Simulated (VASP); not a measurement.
# C24N in VASP: single point with PBE+D3(BJ)

Aim: the single point of C24N with PBE+D3(BJ).

Everything below comes from runs of VASP 6.6.1. Logs are shortened: lines on timing, memory, paths and dates and some standing lists are left out, and cuts for length are marked.

## 1. The cell of the first run

The cell holds a slab with vacuum, 25 atoms: a = 4.930 Å, b = 4.930 Å, c = 25.738 Å, α = 90.00°, β = 90.00°, γ = 120.00°.

## 2. Single point, PBE+D3(BJ)

Input file INCAR:

```
PREC = Accurate
ENCUT = 520
EDIFF = 1E-6
ISMEAR = 0
SIGMA = 0.1
LREAL = Auto
LASPH = T
NELM = 60
ALGO = Normal
ISIF = 2
LWAVE = F
LCHARG = T
LDIPOL = T
IDIPOL = 3
DIPOL = 0.5 0.5 0.469
GGA = PE
IVDW = 12
LELF = T
LVHAR = T
LVACPOTAV = T
NBANDS = 68
```

Input file KPOINTS:

```
regular mesh
0
Gamma
  6 6 1
```

Input file POSCAR:

```
C24N
1.0
    4.9299593294      0.0000000000      0.0000000000
   -2.4649796647      4.2694700189      0.0000000000
    0.0000000000      0.0000000000     25.7384327567
C N
24 1
Direct
    0.0000000000      0.0000000000      0.3302454380
   -0.0000000351      0.4999999978      0.3302454380
    0.5000000680      0.0000000000      0.3302454380
    0.5000000329      0.4999999978      0.3302454380
    0.1666667050      0.3333334099      0.3302454380
    0.1666666699      0.8333334077      0.3302454380
    0.6666667730      0.3333334099      0.3302454380
    0.6666667379      0.8333334077      0.3302454380
    0.0034202972     -0.0028450838      0.4612994937
    0.0034208280      0.4971239968      0.4613001931
    0.5034729118     -0.0028373545      0.4613676408
    0.5034470256      0.4971506980      0.4612915678
    0.3367896183      0.1638334493      0.4613506623
    0.3367921148      0.6638015930      0.4613514782
    0.8367804324      0.1638088561      0.4612907519
    0.8367438017      0.6637924584      0.4612989886
   -0.0157043694     -0.0119241966      0.5913145973
   -0.0157636136      0.4800335852      0.5913105955
    0.4975741317     -0.0093196579      0.6007546437
    0.4900065727      0.4869222622      0.5928396707
    0.1534942240      0.3186842849      0.5928489176
    0.1456949777      0.8147484312      0.6006874679
    0.6590256114      0.3254040885      0.5913163456
    0.6591311581      0.8175251225      0.5913001442
    0.3215032905      0.9023178481      0.6491273248
```

Potentials or basis: VASP PAW PBE potentials, release 64 (C, N).

Run with:

```
cat potpaw_PBE.64/C/POTCAR potpaw_PBE.64/N/POTCAR > POTCAR
mpirun -np 1 vasp_std > vasp.out
```

OUTCAR:

```text
PREC = Accurate
   ENCUT = 520
   EDIFF = 1E-6
   ISMEAR = 0
   LREAL = Auto
   LASPH = T
   NELM = 60
   ISIF = 2
   GGA = PE
   IVDW = 12
 IVDW          = 12

 ion  position               nearest neighbor table
   1  0.000  0.000  0.330-   8 1.42   6 1.42   5 1.42
   2  1.000  0.500  0.330-   7 1.42   5 1.42   6 1.42
   3  0.500  0.000  0.330-   8 1.42   6 1.42   7 1.42
   4  0.500  0.500  0.330-   5 1.42   7 1.42   8 1.42
   5  0.167  0.333  0.330-   4 1.42   2 1.42   1 1.42
   6  0.167  0.833  0.330-   1 1.42   3 1.42   2 1.42
[... 10 lines left out ...]
  17  0.984  0.988  0.591-  24 1.39  21 1.41  22 1.45
  18  0.984  0.480  0.591-  23 1.39  21 1.41  22 1.45
  19  0.498  0.991  0.601-  23 1.45  24 1.45  25 1.45  22 1.50
  20  0.490  0.487  0.593-  23 1.41  24 1.41  21 1.44
  21  0.153  0.319  0.593-  17 1.41  18 1.41  20 1.44
  22  0.146  0.815  0.601-  18 1.45  17 1.45  25 1.46  19 1.50
  23  0.659  0.325  0.591-  18 1.39  20 1.41  19 1.45
  24  0.659  0.818  0.591-  17 1.39  20 1.41  19 1.45
  25  0.322  0.902  0.649-  19 1.45  22 1.46

  LATTYP: Found a hexagonal cell.
 ALAT       =     4.9299593294
 C/A-ratio  =     5.2208205052

  Lattice vectors:

 A1 = (   4.9299593294,   0.0000000000,   0.0000000000)
 A2 = (  -2.4649796647,   4.2694700189,   0.0000000000)
 A3 = (   0.0000000000,   0.0000000000,  25.7384327567)

Analysis of symmetry for initial positions (statically):
=====================================================================
 Subroutine PRICEL returns:
 Original cell was already a primitive cell.

 Routine SETGRP: Setting up the symmetry group for a
 hexagonal supercell.

 Subroutine GETGRP returns: Found  1 space group operations
 (whereof  1 operations were pure point group operations)
 out of a pool of 24 trial point group operations.

The static configuration has the point symmetry C_1 .

Analysis of symmetry for dynamics (positions and initial velocities):
=====================================================================
 Subroutine PRICEL returns:
 Original cell was already a primitive cell.

 Routine SETGRP: Setting up the symmetry group for a
 hexagonal supercell.

 Subroutine GETGRP returns: Found  1 space group operations
 (whereof  1 operations were pure point group operations)
 out of a pool of 24 trial point group operations.

The dynamic configuration has the point symmetry C_1 .

 Subroutine INISYM returns: Found  1 space group operations
 (whereof  1 operations are pure point group operations),
 and found     1 'primitive' translations

----------------------------------------------------------------------------------------

                                     Primitive cell

  volume of cell :     541.7506

  direct lattice vectors                    reciprocal lattice vectors
     4.929959329  0.000000000  0.000000000     0.202841430  0.117110554  0.000000000
    -2.464979665  4.269470019  0.000000000     0.000000000  0.234221108  0.000000000
     0.000000000  0.000000000 25.738432757     0.000000000  0.000000000  0.038852404

  length of vectors
     4.929959329  4.929959329 25.738432757     0.234221108  0.234221108  0.038852404

  position of ions in fractional coordinates (direct lattice)
     0.000000000  0.000000000  0.330245438
     0.999999965  0.499999998  0.330245438
     0.500000068  0.000000000  0.330245438
     0.500000033  0.499999998  0.330245438
     0.166666705  0.333333410  0.330245438
     0.166666670  0.833333408  0.330245438
[... 17 lines left out ...]
     0.659131158  0.817525123  0.591300144
     0.321503290  0.902317848  0.649127325

  ion indices of the primitive-cell ions
   primitive index   ion index
                 1           1
                 2           2
                 3           3
                 4           4
                 5           5
                 6           6
[... 17 lines left out ...]
                24          24
                25          25

----------------------------------------------------------------------------------------

 KPOINTS: regular mesh

Automatic generation of k-mesh.
 Grid dimensions read from file:
 generate k-points for:    6    6    1

 Generating k-lattice:

  Cartesian coordinates                     Fractional coordinates (reciprocal lattice)
     0.033806905  0.019518426  0.000000000     0.166666667  0.000000000  0.000000000
     0.000000000  0.039036851  0.000000000     0.000000000  0.166666667  0.000000000
     0.000000000  0.000000000  0.038852404     0.000000000  0.000000000  1.000000000

  Length of vectors
     0.039036851  0.039036851  0.038852404

  Shift w.r.t. Gamma in fractional coordinates (k-lattice)
     0.000000000  0.000000000  0.000000000

 Subroutine IBZKPT returns following result:
 ===========================================

 Found     20 irreducible k-points:

 Following reciprocal coordinates:
            Coordinates               Weight
  0.000000  0.000000  0.000000      1.000000
  0.166667  0.000000  0.000000      2.000000
  0.000000  0.166667  0.000000      2.000000
 -0.166667  0.166667  0.000000      2.000000
  0.333333 -0.000000  0.000000      2.000000
  0.000000  0.333333  0.000000      2.000000
[... 12 lines left out ...]
  0.500000 -0.166667  0.000000      2.000000
  0.333333  0.333333  0.000000      2.000000
   k-points           NKPTS =     20   k-points in BZ     NKDIM =     20   number of bands    NBANDS=     68
   number of dos      NEDOS =    301   number of ions     NIONS =     25
   total plane-waves  NPLWV = 307200
   dimension x,y,z NGX =    40 NGY =   40 NGZ =  192
   dimension x,y,z NGXF=    80 NGYF=   80 NGZF=  384
   ions per type =              24   1
   NGX,Y,Z   is equivalent  to a cutoff of  13.49, 13.49, 12.40 a.u.
   NGXF,Y,Z  is equivalent  to a cutoff of  26.98, 26.98, 24.80 a.u.
 SYSTEM =  unknown system
   PREC   = accura    normal or accurate (medium, high low for compatibility)
   ISTART =      0    job   : 0-new  1-cont  2-samecut
   ICHARG =      2    charge: 1-file 2-atom 10-const
   ISPIN  =      1    spin polarized calculation?
   LNONCOLLINEAR =      F non collinear calculations
   LSORBIT =      F    spin-orbit coupling
   LASPH  =      T    aspherical Exc in radial PAW
   ENCUT  =  520.0 eV  38.22 Ry    6.18 a.u.   9.17  9.17 47.86*2*pi/ulx,y,z
   NELM   =     60;   NELMIN=  2; NELMDL= -5     # of ELM steps
   EDIFF  = 0.1E-05   stopping-criterion for ELM
   LREAL  =      T    real-space projection
   EDIFFG = 0.1E-04   stopping-criterion for IOM
   NSW    =      0    number of steps for IOM
   IBRION =     -1    ionic relax: 0-MD 1-quasi-New 2-CG
   NFREE  =      0    steps in history (QN), initial steepest desc. (CG)
   ISIF   =      2    stress and relaxation
   ISYM   =      2    0-nonsym 1-usesym 2-fastsym
   POTIM  = 0.5000    time-step for ionic-motion
   TEBEG  =    0.0;   TEEND  =   0.0 temperature during run
   PSTRESS=    0.0 pullay stress
   NELECT =     101.0000    total number of electrons
   NUPDOWN=      -1.0000    fix difference up-down
   EMIN   =  10.00;   EMAX   =-10.00  energy-range for DOS
   EFERMI =   0.00;   METHOD = LEGACY
   ISMEAR =     0;   SIGMA  =   0.10  broadening in eV -4-tet -1-fermi 0-gaus
   EFERMI_NEDOS =   21; number of points for ismear=-14 and -15
   IALGO  =     38    algorithm
   IMIX   =      4    mixing-type and parameters
     AMIX     =   0.40;   BMIX     =  1.00
     AMIX_MAG =   1.60;   BMIX_MAG =  1.00
  volume/ion in A,a.u.               =      21.67       146.24
  Fermi-wavevector in a.u.,A,eV,Ry     =   0.935224  1.767316 11.900245  0.874643
  Thomas-Fermi vector in A             =   2.062109
   LORBIT       =      0    0 simple, 1 ext, 2 COOP (PROOUT), +10 PAW based schemes
   GGA     = PE    functional components
   LHFCALC =     F    Hartree Fock is set to
   AEXX    =    0.0000 exact exchange contribution
   IVDW    =    12    specifies the selected vdW correction
   LEPSILON=     F    determine dielectric tensor
   LRPA    =     F    only Hartree local field effects (RPA)
 non-spin polarized calculation
 Gauss-broadening in eV      SIGMA  =   0.10
  energy-cutoff  :      520.00
  volume of cell :      541.75
 maximum number of plane-waves:     14630
 NGX is ok and might be reduce to    40

 dipolmoment           0.000000      0.000000     -0.166928 electrons x Angstroem

 number of electron     101.0000001 magnetization

 dipolmoment           0.000000      0.000000      0.278319 electrons x Angstroem

 Free energy of the ion-electron system (eV)
  ---------------------------------------------------
  ext. energy  EPLUGINS =         0.00000000
  ---------------------------------------------------
  free energy    TOTEN  =      -225.00092538 eV

  energy without entropy =     -224.98207753  energy(sigma->0) =     -224.99150145

 E-fermi :  -1.4720     XC(G=0):  -4.5804

 val. band max:       -1.4999726183   @ k =   0.1667   0.3333   0.0000
 cond. band min:      -1.4627838401   @ k =   0.5000   0.5000   0.0000
 fundamental gap:      0.0371887783
 Fermi energy:        -1.4719939371

 k-point     1 :       0.0000    0.0000    0.0000
  band No.  band energies     occupation
      1     -22.0695      2.00000
      2     -21.0190      2.00000
      3     -20.8662      2.00000
      4     -18.6550      2.00000
      5     -15.7347      2.00000
      6     -15.7344      2.00000
[... 54 lines left out ...]
     61       3.3346      0.00000
     62       3.4211      0.00000

 k-point     2 :       0.1667    0.0000    0.0000
  band No.  band energies     occupation
      1     -21.9795      2.00000
      2     -20.8542      2.00000
      3     -20.7029      2.00000
      4     -18.7845      2.00000
      5     -17.0188      2.00000
      6     -16.9011      2.00000
[... 1159 lines left out ...]
     61       4.6851      0.00000
     62       4.9813      0.00000

 k-point    20 :       0.3333    0.3333    0.0000
  band No.  band energies     occupation
      1     -21.6021      2.00000
      2     -19.0663      2.00000
      3     -19.0647      2.00000
      4     -19.0625      2.00000
      5     -18.9407      2.00000
      6     -18.9331      2.00000
[... 54 lines left out ...]
     61       4.8462      0.00000
     62       5.0401      0.00000
 [bands above 62 left out]

------------------------ aborting loop because EDIFF is reached ----------------------------------------

 Edisp (eV)   -3.22063

 E8    (eV) :    -0.9421

  FORCE on cell =-STRESS in cart. coord.  units (eV):
  Direction    XX          YY          ZZ          XY          YZ          ZX
  --------------------------------------------------------------------------------------
  -------------------------------------------------------------------------------------
  Total       5.98662     6.68086     0.04833    -0.61444     0.00411    -0.00579
  in kB      17.70488    19.75803     0.14293    -1.81716     0.01217    -0.01711
  external pressure =       12.54 kB  Pullay stress =        0.00 kB

 VOLUME and BASIS-vectors are now :
 -----------------------------------------------------------------------------
  energy-cutoff  :      520.00
  volume of cell :      541.75
      direct lattice vectors                 reciprocal lattice vectors
     4.929959329  0.000000000  0.000000000     0.202841430  0.117110554  0.000000000
    -2.464979665  4.269470019  0.000000000     0.000000000  0.234221108  0.000000000
     0.000000000  0.000000000 25.738432757     0.000000000  0.000000000  0.038852404

 POSITION                                       TOTAL-FORCE (eV/Angst)
 -----------------------------------------------------------------------------------
      0.00000      0.00000      8.50000        -0.000355      0.001358      0.013964
      3.69747      2.13474      8.50000         0.000181      0.000384      0.013972
      2.46498      0.00000      8.50000         0.000072      0.000945      0.012845
      1.23249      2.13474      8.50000         0.000069      0.000933      0.014009
      0.00000      1.42316      8.50000        -0.004123      0.001836     -0.013807
     -1.23249      3.55789      8.50000        -0.003181      0.002402     -0.012843
[... 17 lines left out ...]
      1.23431      3.49040     15.21914        -0.015670     -0.002921     -0.014369
     -0.63920      3.85242     16.70752        -0.003604      0.006603      0.171563
 -----------------------------------------------------------------------------------
    total drift:                                0.054293     -0.037939     -0.012050

  FREE ENERGIE OF THE ION-ELECTRON SYSTEM (eV)
  ---------------------------------------------------
  free  energy   TOTEN  =      -228.2215602319 eV

  energy  without entropy=     -228.2027123880  energy(sigma->0) =     -228.21213631

 vacuum level on the upper side and lower side of the slab         5.216         2.824
```

It took 57 min on 1 thread of Intel Xeon 8259CL, shared host; peak memory 0.88 GiB.

Results:

```
Free energy                : -228.2216 eV
Largest force              : 0.172 eV/Å
Band gap on the k mesh     : zero (an odd number of electrons rules out a gap without spin polarisation)
Dispersion energy per atom : -0.129 eV
```

Forces on the atoms (eV/Å):
```
C    0.000  0.001  0.014
C    0.000  0.000  0.014
C    0.000  0.001  0.013
C    0.000  0.001  0.014
C   -0.004  0.002 -0.014
C   -0.003  0.002 -0.013
C   -0.004  0.002 -0.014
C   -0.004  0.002 -0.014
C    0.006 -0.004 -0.002
C    0.006 -0.004 -0.001
C    0.006 -0.002 -0.001
C    0.007 -0.004 -0.002
C    0.000  0.000  0.001
C   -0.002  0.001  0.001
C   -0.003  0.002  0.000
C   -0.002  0.002  0.000
C    0.010  0.005 -0.010
C    0.003  0.012 -0.013
C    0.074  0.030 -0.054
C   -0.015 -0.001 -0.002
C    0.007 -0.001  0.000
C   -0.073 -0.050 -0.061
C    0.009  0.000 -0.012
C   -0.016 -0.003 -0.014
N   -0.004  0.007  0.172
```

Levels at points of the mesh, in eV from the Fermi level:
```csv
k point,band 46,band 47,band 48,band 49,band 50,band 51,band 52,band 53,band 54,band 55
"(0.00, 0.00, 0.00)",-2.17,-2.15,-1.60,-1.51,-0.94,-0.37,1.41,1.59,1.61,1.66
"(0.50, 0.00, 0.00)",-2.50,-2.45,-2.30,-2.13,-1.99,0.43,2.69,2.71,2.97,3.01
"(0.00, 0.50, 0.00)",-3.03,-2.39,-2.34,-1.75,-0.19,0.01,1.66,2.71,2.72,3.01
"(0.50, 0.50, 0.00)",-3.03,-2.39,-2.34,-1.75,-0.19,0.01,1.66,2.72,2.73,3.00
```

Caveat: an odd number of electrons without spin polarisation forces a metal; a magnetic or distorted state may lie lower.

The gap in the log of VASP goes by the Fermi energy; the results here count the filled bands.